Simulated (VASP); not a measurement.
# Al3Ru4 (Im-3m) in VASP: single point with PBE

Aim: the single point of Al3Ru4 with PBE.

All numbers are computed with VASP 6.6.1; they aren't measurements. Logs are shortened: lines on timing, memory, paths and dates and some standing lists are left out, and cuts for length are marked.

## (1) The cell of the first run

The structure is cubic, space group Im-3m (No. 229). Conventional cell: a = 5.926 Å, b = 5.926 Å, c = 5.926 Å, α = 90.00°, β = 90.00°, γ = 90.00°. Within 3.4 Å of Al (site symmetry 4/mmm) lie 8 Ru at 2.57 Å and 4 Al at 2.96 Å. Within 3.4 Å of Ru (site symmetry -3m) lie 6 Al at 2.57 Å and 6 Ru at 2.96 Å.

## (2) Single point, PBE

Contents of INCAR:

```
SYSTEM = Al3Ru4
  PREC = Accurate
  ENCUT = 500
  EDIFF = 1E-6
  ISMEAR = 0
  SIGMA = 0.2
  LREAL = .False.
  LASPH = .True.
  NELM = 120
  ALGO = Normal
  ISIF = 2
  LWAVE = .False.
  LCHARG = .True.
  GGA = PE
  LELF = .True.
  LVHAR = .True.
  NBANDS = 42
  GGA_COMPAT = .False.
```

Contents of KPOINTS:

```
Automatic mesh
0
Gamma
  4 4 4
  0 0 0
```

Contents of POSCAR:

```
Al3Ru4
1.0
   -2.9630997179      2.9630997179      2.9630997179
    2.9630997179     -2.9630997179      2.9630997179
    2.9630997179      2.9630997179     -2.9630997179
Al Ru
3 4
Direct
    0.5000000000      0.5000000000      0.0000000000
    0.0000000000      0.5000000000      0.5000000000
    0.5000000000      0.0000000000      0.5000000000
    0.0000000000      0.5000000000      0.0000000000
    0.5000000000      0.0000000000      0.0000000000
    0.5000000000      0.5000000000      0.5000000000
    0.0000000000      0.0000000000      0.5000000000
```

Potentials or basis: VASP PAW PBE potentials, release 64 (Al, Ru_pv).

On the command line:

```bash
> cat potpaw_PBE.64/Al/POTCAR potpaw_PBE.64/Ru_pv/POTCAR > POTCAR
> mpirun -np 1 vasp_std > vasp.out
```

OUTCAR:

```text
SYSTEM = Al3Ru4
   PREC = Accurate
   ENCUT = 500
   EDIFF = 1E-6
   ISMEAR = 0
   LREAL = .False.
   LASPH = .True.
   NELM = 120
   ISIF = 2
   GGA = PE

 ion  position               nearest neighbor table
   1  0.500  0.500  0.000-   4 2.57   5 2.57   6 2.57   7 2.57   6 2.57   5 2.57   4 2.57   7 2.57
                             3 2.96   2 2.96   2 2.96   3 2.96
   2  0.000  0.500  0.500-   4 2.57   5 2.57   6 2.57   7 2.57   4 2.57   7 2.57   6 2.57   5 2.57
                             1 2.96   1 2.96   3 2.96   3 2.96
   3  0.500  0.000  0.500-   4 2.57   5 2.57   6 2.57   7 2.57   5 2.57   6 2.57   7 2.57   4 2.57
                             1 2.96   1 2.96   2 2.96   2 2.96
   4  0.000  0.500  0.000-   1 2.57   2 2.57   3 2.57   2 2.57   1 2.57   3 2.57   5 2.96   7 2.96
                             6 2.96   6 2.96   5 2.96   7 2.96
   5  0.500  0.000  0.000-   1 2.57   2 2.57   3 2.57   3 2.57   1 2.57   2 2.57   4 2.96   6 2.96
                             6 2.96   7 2.96   4 2.96   7 2.96
   6  0.500  0.500  0.500-   1 2.57   2 2.57   3 2.57   1 2.57   3 2.57   2 2.57   4 2.96   5 2.96
                             5 2.96   7 2.96   4 2.96   7 2.96
   7  0.000  0.000  0.500-   1 2.57   2 2.57   3 2.57   2 2.57   3 2.57   1 2.57   4 2.96   4 2.96
                             5 2.96   5 2.96   6 2.96   6 2.96

  LATTYP: Found a body centered cubic cell.
 ALAT       =     5.9261994358

  Lattice vectors:

 A1 = (  -2.9630997179,   2.9630997179,   2.9630997179)
 A2 = (   2.9630997179,  -2.9630997179,   2.9630997179)
 A3 = (   2.9630997179,   2.9630997179,  -2.9630997179)

Analysis of symmetry for initial positions (statically):
=====================================================================
 Subroutine PRICEL returns:
 Original cell was already a primitive cell.

 Routine SETGRP: Setting up the symmetry group for a
 body centered cubic supercell.

 Subroutine GETGRP returns: Found 48 space group operations
 (whereof 48 operations were pure point group operations)
 out of a pool of 48 trial point group operations.

The static configuration has the point symmetry O_h .

Analysis of symmetry for dynamics (positions and initial velocities):
=====================================================================
 Subroutine PRICEL returns:
 Original cell was already a primitive cell.

 Routine SETGRP: Setting up the symmetry group for a
 body centered cubic supercell.

 Subroutine GETGRP returns: Found 48 space group operations
 (whereof 48 operations were pure point group operations)
 out of a pool of 48 trial point group operations.

The dynamic configuration has the point symmetry O_h .

 Subroutine INISYM returns: Found 48 space group operations
 (whereof 48 operations are pure point group operations),
 and found     1 'primitive' translations

----------------------------------------------------------------------------------------

                                     Primitive cell

  volume of cell :     104.0636

  direct lattice vectors                    reciprocal lattice vectors
    -2.963099718  2.963099718  2.963099718     0.000000000  0.168742212  0.168742212
     2.963099718 -2.963099718  2.963099718     0.168742212  0.000000000  0.168742212
     2.963099718  2.963099718 -2.963099718     0.168742212  0.168742212  0.000000000

  length of vectors
     5.132239259  5.132239259  5.132239259     0.238637524  0.238637524  0.238637524

  position of ions in fractional coordinates (direct lattice)
     0.500000000  0.500000000  0.000000000
     0.000000000  0.500000000  0.500000000
     0.500000000  0.000000000  0.500000000
     0.000000000  0.500000000  0.000000000
     0.500000000  0.000000000  0.000000000
     0.500000000  0.500000000  0.500000000
     0.000000000  0.000000000  0.500000000

  ion indices of the primitive-cell ions
   primitive index   ion index
                 1           1
                 2           2
                 3           3
                 4           4
                 5           5
                 6           6
                 7           7

----------------------------------------------------------------------------------------

 KPOINTS: Automatic mesh

Automatic generation of k-mesh.
 Grid dimensions read from file:
 generate k-points for:    4    4    4

 Generating k-lattice:

  Cartesian coordinates                     Fractional coordinates (reciprocal lattice)
     0.000000000  0.042185553  0.042185553     0.250000000  0.000000000  0.000000000
     0.042185553  0.000000000  0.042185553     0.000000000  0.250000000  0.000000000
     0.042185553  0.042185553  0.000000000     0.000000000  0.000000000  0.250000000

  Length of vectors
     0.059659381  0.059659381  0.059659381

  Shift w.r.t. Gamma in fractional coordinates (k-lattice)
     0.000000000  0.000000000  0.000000000

 Subroutine IBZKPT returns following result:
 ===========================================

 Found      8 irreducible k-points:

 Following reciprocal coordinates:
            Coordinates               Weight
  0.000000  0.000000  0.000000      1.000000
  0.250000  0.000000  0.000000     12.000000
  0.500000  0.000000  0.000000      6.000000
  0.250000  0.250000  0.000000     24.000000
  0.250000  0.250000  0.250000      2.000000
 -0.250000  0.250000  0.250000      6.000000
  0.500000  0.500000  0.250000     12.000000
  0.500000  0.500000  0.500000      1.000000
   k-points           NKPTS =      8   k-points in BZ     NKDIM =      8   number of bands    NBANDS=     42
   number of dos      NEDOS =    301   number of ions     NIONS =      7
   total plane-waves  NPLWV =  64000
   dimension x,y,z NGX =    40 NGY =   40 NGZ =   40
   dimension x,y,z NGXF=    80 NGYF=   80 NGZF=   80
   ions per type =               3   4
   NGX,Y,Z   is equivalent  to a cutoff of  12.96, 12.96, 12.96 a.u.
   NGXF,Y,Z  is equivalent  to a cutoff of  25.91, 25.91, 25.91 a.u.
 SYSTEM =  Al3Ru4
   PREC   = accura    normal or accurate (medium, high low for compatibility)
   ISTART =      0    job   : 0-new  1-cont  2-samecut
   ICHARG =      2    charge: 1-file 2-atom 10-const
   ISPIN  =      1    spin polarized calculation?
   LNONCOLLINEAR =      F non collinear calculations
   LSORBIT =      F    spin-orbit coupling
   LASPH  =      T    aspherical Exc in radial PAW
   ENCUT  =  500.0 eV  36.75 Ry    6.06 a.u.   9.36  9.36  9.36*2*pi/ulx,y,z
   NELM   =    120;   NELMIN=  2; NELMDL= -5     # of ELM steps
   EDIFF  = 0.1E-05   stopping-criterion for ELM
   LREAL  =      F    real-space projection
   EDIFFG = 0.1E-04   stopping-criterion for IOM
   NSW    =      0    number of steps for IOM
   IBRION =     -1    ionic relax: 0-MD 1-quasi-New 2-CG
   NFREE  =      0    steps in history (QN), initial steepest desc. (CG)
   ISIF   =      2    stress and relaxation
   ISYM   =      2    0-nonsym 1-usesym 2-fastsym
   POTIM  = 0.5000    time-step for ionic-motion
   TEBEG  =    0.0;   TEEND  =   0.0 temperature during run
   PSTRESS=    0.0 pullay stress
   NELECT =      65.0000    total number of electrons
   NUPDOWN=      -1.0000    fix difference up-down
   EMIN   =  10.00;   EMAX   =-10.00  energy-range for DOS
   EFERMI =   0.00;   METHOD = LEGACY
   ISMEAR =     0;   SIGMA  =   0.20  broadening in eV -4-tet -1-fermi 0-gaus
   EFERMI_NEDOS =   21; number of points for ismear=-14 and -15
   IALGO  =     38    algorithm
   IMIX   =      4    mixing-type and parameters
     AMIX     =   0.40;   BMIX     =  1.00
     AMIX_MAG =   1.60;   BMIX_MAG =  1.00
  volume/ion in A,a.u.               =      14.87       100.32
  Fermi-wavevector in a.u.,A,eV,Ry     =   1.399414  2.644510 26.645116  1.958361
  Thomas-Fermi vector in A             =   2.522476
   LORBIT       =      0    0 simple, 1 ext, 2 COOP (PROOUT), +10 PAW based schemes
   GGA     = PE    functional components
   LHFCALC =     F    Hartree Fock is set to
   AEXX    =    0.0000 exact exchange contribution
   IVDW    =     0    specifies the selected vdW correction
   LEPSILON=     F    determine dielectric tensor
   LRPA    =     F    only Hartree local field effects (RPA)
 non-spin polarized calculation
 Gauss-broadening in eV      SIGMA  =   0.20
  energy-cutoff  :      500.00
  volume of cell :      104.06
 maximum number of plane-waves:      2659
 NGX is ok and might be reduce to    40

 number of electron      65.0000003 magnetization

 Free energy of the ion-electron system (eV)
  ---------------------------------------------------
  ext. energy  EPLUGINS =         0.00000000
  ---------------------------------------------------
  free energy    TOTEN  =       -48.91112860 eV

  energy without entropy =      -48.69485147  energy(sigma->0) =      -48.80299004

 E-fermi :   9.3267     XC(G=0): -12.1451

 val. band max:        9.3245208782   @ k =   0.2500   0.0000   0.0000
 cond. band min:       9.4169098917   @ k =   0.5000   0.5000   0.2500
 fundamental gap:      0.0923890135
 Fermi energy:         9.3266583262

 k-point     1 :       0.0000    0.0000    0.0000
  band No.  band energies     occupation
      1     -32.7267      2.00000
      2     -32.7267      2.00000
      3     -32.7267      2.00000
      4     -32.6955      2.00000
      5     -32.6955      2.00000
      6     -32.6955      2.00000
[... 34 lines left out ...]
     41      15.4582      0.00000
     42      15.4582      0.00000

 k-point     2 :       0.2500    0.0000    0.0000
  band No.  band energies     occupation
      1     -32.7187      2.00000
      2     -32.7183      2.00000
      3     -32.6915      2.00000
      4     -32.6789      2.00000
      5     -32.6769      2.00000
      6     -32.6621      2.00000
[... 34 lines left out ...]
     41      15.5403      0.00000
     42      16.0145      0.00000

 k-point     3 :       0.5000    0.0000    0.0000
  band No.  band energies     occupation
      1     -32.7152      2.00000
      2     -32.7152      2.00000
      3     -32.6329      2.00000
      4     -32.6273      2.00000
      5     -32.6084      2.00000
      6     -32.6051      2.00000
[... 34 lines left out ...]
     41      15.3426      0.00000
     42      15.7382      0.00000

 k-point     4 :       0.2500    0.2500    0.0000
  band No.  band energies     occupation
      1     -32.7051      2.00000
      2     -32.6803      2.00000
      3     -32.6761      2.00000
      4     -32.6741      2.00000
      5     -32.6116      2.00000
      6     -32.6043      2.00000
[... 34 lines left out ...]
     41      15.7999      0.00000
     42      16.1178      0.00000

 k-point     5 :       0.2500    0.2500    0.2500
  band No.  band energies     occupation
      1     -32.6221      2.00000
      2     -32.6221      2.00000
      3     -32.6221      2.00000
      4     -32.6164      2.00000
      5     -32.6164      2.00000
      6     -32.6164      2.00000
[... 34 lines left out ...]
     41      15.3108      0.00000
     42      16.0293      0.00000

 k-point     6 :      -0.2500    0.2500    0.2500
  band No.  band energies     occupation
      1     -32.7412      2.00000
      2     -32.7125      2.00000
      3     -32.7011      2.00000
      4     -32.7011      2.00000
      5     -32.6203      2.00000
      6     -32.6035      2.00000
[... 34 lines left out ...]
     41      15.3022      0.00000
     42      15.9858      0.00000

 k-point     7 :       0.5000    0.5000    0.2500
  band No.  band energies     occupation
      1     -32.7404      2.00000
      2     -32.7186      2.00000
      3     -32.6954      2.00000
      4     -32.6731      2.00000
      5     -32.6621      2.00000
      6     -32.6606      2.00000
[... 34 lines left out ...]
     41      15.7899      0.00000
     42      16.0929      0.00000

 k-point     8 :       0.5000    0.5000    0.5000
  band No.  band energies     occupation
      1     -32.7557      2.00000
      2     -32.7557      2.00000
      3     -32.7008      2.00000
      4     -32.6878      2.00000
      5     -32.6878      2.00000
      6     -32.6878      2.00000
[... 34 lines left out ...]
     41      14.3129      0.00000
     42      14.5626      0.00000

------------------------ aborting loop because EDIFF is reached ----------------------------------------

  FORCE on cell =-STRESS in cart. coord.  units (eV):
  Direction    XX          YY          ZZ          XY          YZ          ZX
  --------------------------------------------------------------------------------------
  -------------------------------------------------------------------------------------
  Total       -0.5181903     -0.5181903     -0.5181903      0.0000000     -0.0000000      0.0000000
  in kB       -7.9781289     -7.9781289     -7.9781289      0.0000000     -0.0000000      0.0000000
  external PRESSURE =      -7.9781289 kB  Pullay stress =       0.0000000 kB

 VOLUME and BASIS-vectors are now :
 -----------------------------------------------------------------------------
  energy-cutoff  :      500.00
  volume of cell :      104.06
      direct lattice vectors                 reciprocal lattice vectors
    -2.963099718  2.963099718  2.963099718     0.000000000  0.168742212  0.168742212
     2.963099718 -2.963099718  2.963099718     0.168742212  0.000000000  0.168742212
     2.963099718  2.963099718 -2.963099718     0.168742212  0.168742212  0.000000000

 POSITION                                       TOTAL-FORCE (eV/Angst)
 -----------------------------------------------------------------------------------
      0.00000      0.00000      2.96310         0.000000      0.000000     -0.000000
      2.96310      0.00000      0.00000        -0.000000      0.000000      0.000000
      0.00000      2.96310      0.00000        -0.000000      0.000000     -0.000000
      1.48155     -1.48155      1.48155        -0.000000     -0.000000      0.000000
     -1.48155      1.48155      1.48155         0.000000     -0.000000      0.000000
      1.48155      1.48155      1.48155         0.000000     -0.000000      0.000000
      1.48155      1.48155     -1.48155         0.000000     -0.000000     -0.000000
 -----------------------------------------------------------------------------------
    total drift:                                0.000000     -0.000000      0.000000

  FREE ENERGIE OF THE ION-ELECTRON SYSTEM (eV)
  ---------------------------------------------------
  free  energy   TOTEN  =       -48.9111285982 eV

  energy  without entropy=      -48.6948514736  energy(sigma->0) =      -48.80299004
```

It took 35 s on 1 thread of Intel Xeon 8481C, shared host; peak memory 0.24 GiB.

What came out:

| Quantity | Value |
| --- | --- |
| Free energy | -48.9111 eV |
| Pressure | -0.8 GPa |
| Band gap on the k mesh | zero (an odd number of electrons rules out a gap without spin polarisation) |

Caveat: the k points lie up to 0.37 Å⁻¹ apart, too coarse for converged energies and pressures of a metal.

The gap in the log of VASP goes by the Fermi energy; the results here count the filled bands.